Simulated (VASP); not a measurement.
Si24NO46 (a cell with a defect): single point with r2SCAN

System: Si24NO46 (a cell with a defect).

```
CELL_PARAMETERS angstrom
9.90164 0.00000 0.00000
-4.95082 8.57507 0.00000
0.00000 0.00000 10.88588
ATOMIC_POSITIONS crystal
Si 0.23540 0.99691 0.16664
Si 0.23770 0.99381 0.67033
Si 0.23918 0.50066 0.16709
Si 0.24297 0.47063 0.65187
Si 0.74435 0.00680 0.16487
Si 0.73480 0.99971 0.66716
Si 0.73261 0.50230 0.16721
Si 0.73194 0.50252 0.66787
Si 0.99833 0.24116 0.33643
Si 0.99929 0.23526 0.83257
Si 0.99913 0.73340 0.33365
Si 0.99703 0.73635 0.83586
Si 0.49185 0.24273 0.33704
Si 0.50087 0.23439 0.83407
Si 0.50655 0.74294 0.32902
Si 0.49737 0.72438 0.82485
Si 0.26244 0.26055 0.00013
Si 0.26366 0.28350 0.52013
Si 0.26498 0.76222 0.99805
Si 0.26620 0.75368 0.49545
Si 0.77036 0.27250 0.99966
Si 0.75499 0.26460 0.50271
Si 0.76233 0.76553 0.00017
Si 0.76844 0.76963 0.50056
O 0.20168 0.12532 0.10372
O 0.21938 0.13209 0.60734
O 0.20889 0.63161 0.10545
O 0.22022 0.60227 0.58007
O 0.71876 0.14364 0.10837
O 0.70559 0.13372 0.60937
O 0.70319 0.63648 0.10955
O 0.70628 0.63800 0.60808
O 0.35914 0.07827 0.27788
O 0.37206 0.06922 0.77519
O 0.37286 0.57779 0.27273
O 0.37620 0.56009 0.75855
O 0.87570 0.07587 0.27286
O 0.86073 0.07177 0.77828
O 0.86113 0.57200 0.27639
O 0.86354 0.57547 0.77492
O 0.42446 0.28976 0.94029
O 0.43252 0.80695 0.43042
O 0.41779 0.77929 0.92944
O 0.91118 0.29602 0.43241
O 0.93202 0.30395 0.93672
O 0.92975 0.79544 0.44119
O 0.92522 0.79317 0.94410
O 0.13090 0.22615 0.41196
O 0.13069 0.20479 0.89379
O 0.13141 0.70242 0.39197
O 0.12970 0.70666 0.89472
O 0.61400 0.20235 0.40377
O 0.63671 0.21008 0.89419
O 0.63753 0.71422 0.39321
O 0.63232 0.70366 0.89182
O 0.07747 0.37036 0.22869
O 0.07629 0.35972 0.72110
O 0.07271 0.86083 0.22386
O 0.07168 0.87138 0.73157
O 0.56973 0.36535 0.22382
O 0.57013 0.36731 0.72743
O 0.58054 0.87198 0.22088
O 0.57196 0.85970 0.72052
O 0.29477 0.42277 0.06208
O 0.30112 0.92524 0.06277
O 0.28556 0.90204 0.57240
O 0.79428 0.43305 0.05924
O 0.79145 0.42878 0.56274
O 0.79654 0.93157 0.05551
O 0.80077 0.93336 0.56013
N 0.43583 0.32757 0.44827
```

```json
{
  "Program": "VASP 6.6.1",
  "Task": "single point",
  "Functional": "r2SCAN",
  "Potentials or basis": "VASP PAW PBE potentials, release 64 (Si, O, N)",
  "Cutoff": "520 eV",
  "k mesh": "1 × 1 × 1, shifted",
  "Occupations": "fermi-dirac, width 0.05 eV",
  "Spin": "collinear spin",
  "Dipole correction": "no",
  "Further INCAR settings": "LREAL = Auto; ALGO = Normal; EDIFF = 1e-07; NBANDS = 234; ISYM = 0"
}
```

* Pressure: -2.7 GPa
* Largest force: 0.364 eV/Å
* Band gap on the k mesh: 1.87 eV
* Net moment: 1.00 μB per cell
* Site moments: Si -0.00, +0.00, -0.01 (each value once); O +0.00, +0.04, -0.00, +0.02, +0.03 (each value once); N +0.58 μB
* Valence electrons inside the program's atomic spheres: Si 1.61, 1.62, 1.59, 1.63, 1.60 (each value once); O 5.28, 5.26, 5.27, 5.25, 5.29 (each value once); N 3.77

Forces in eV/Å, atoms in the order of the input:
```
Si  -0.069 -0.004  0.006
Si  -0.074  0.024 -0.032
Si  -0.073 -0.015 -0.013
Si  -0.150  0.069  0.080
Si  -0.046 -0.006 -0.016
Si  -0.052  0.011  0.010
Si  -0.038 -0.041 -0.001
Si   0.005  0.014  0.037
Si   0.024 -0.002  0.054
Si   0.017 -0.023  0.000
Si   0.031 -0.049  0.001
Si   0.017 -0.027  0.010
Si   0.279 -0.149 -0.180
Si   0.025 -0.050  0.016
Si   0.006  0.009 -0.020
Si   0.015 -0.024  0.001
Si   0.017  0.027 -0.007
Si  -0.187 -0.251  0.077
Si   0.029 -0.006 -0.016
Si   0.006  0.034  0.019
Si   0.013  0.053  0.008
Si   0.037  0.007 -0.069
Si   0.038  0.047 -0.004
Si   0.038  0.059  0.001
O    0.159  0.042 -0.063
O    0.134  0.039 -0.057
O    0.156  0.027 -0.074
O    0.096  0.068 -0.032
O    0.141  0.007 -0.095
O    0.142  0.021 -0.075
O    0.148  0.023 -0.091
O    0.145  0.007 -0.086
O   -0.083  0.128 -0.062
O   -0.099  0.133 -0.068
O   -0.073  0.113 -0.058
O   -0.088  0.101 -0.050
O   -0.105  0.120 -0.078
O   -0.068  0.124 -0.101
O   -0.082  0.129 -0.085
O   -0.090  0.127 -0.078
O   -0.059 -0.141 -0.079
O   -0.022 -0.195 -0.075
O   -0.053 -0.117 -0.049
O   -0.028 -0.153 -0.045
O   -0.051 -0.168 -0.066
O   -0.066 -0.148 -0.079
O   -0.066 -0.152 -0.098
O   -0.040  0.129  0.034
O   -0.052  0.147  0.077
O   -0.052  0.138  0.071
O   -0.049  0.146  0.076
O   -0.058  0.181  0.063
O   -0.059  0.146  0.079
O   -0.059  0.129  0.079
O   -0.054  0.132  0.072
O    0.148 -0.007  0.067
O    0.143 -0.056  0.095
O    0.145 -0.006  0.091
O    0.157 -0.059  0.096
O    0.099  0.004  0.140
O    0.153 -0.011  0.061
O    0.156 -0.022  0.096
O    0.150 -0.013  0.078
O   -0.097 -0.112  0.071
O   -0.114 -0.110  0.058
O   -0.072 -0.090  0.025
O   -0.083 -0.120  0.073
O   -0.133 -0.118  0.080
O   -0.098 -0.125  0.099
O   -0.112 -0.139  0.077
N   -0.020 -0.009 -0.074
```

Stress tensor (GPa, compression positive):
```
-1.99  0.22 -0.12
 0.22 -3.34 -0.70
-0.12 -0.70 -2.64
```

Levels at points of the mesh, in eV from the valence-band top:
Spin up:
```csv
k point,band 186,band 187,band 188,band 189,band 190,band 191,band 192,band 193
"(0.25, 0.25, 0.25)",-0.95,-0.87,-0.44,-0.26,6.27,6.42,6.76,7.07
```
Spin down:
```
           k point  band 186  band 187  band 188  band 189  band 190  band 191
(0.25, 0.25, 0.25)     -0.94     -0.28     -0.01      1.88      6.29      6.52
```

It took 19 min on 1 × NVIDIA H100 80GB with 1 thread of AMD EPYC 7R13 Processor (Zen 3) (shared host), peak memory 3.2 GiB.

Caveat: the PAW data sets were made with another functional, which shifts forces and pressure a little.
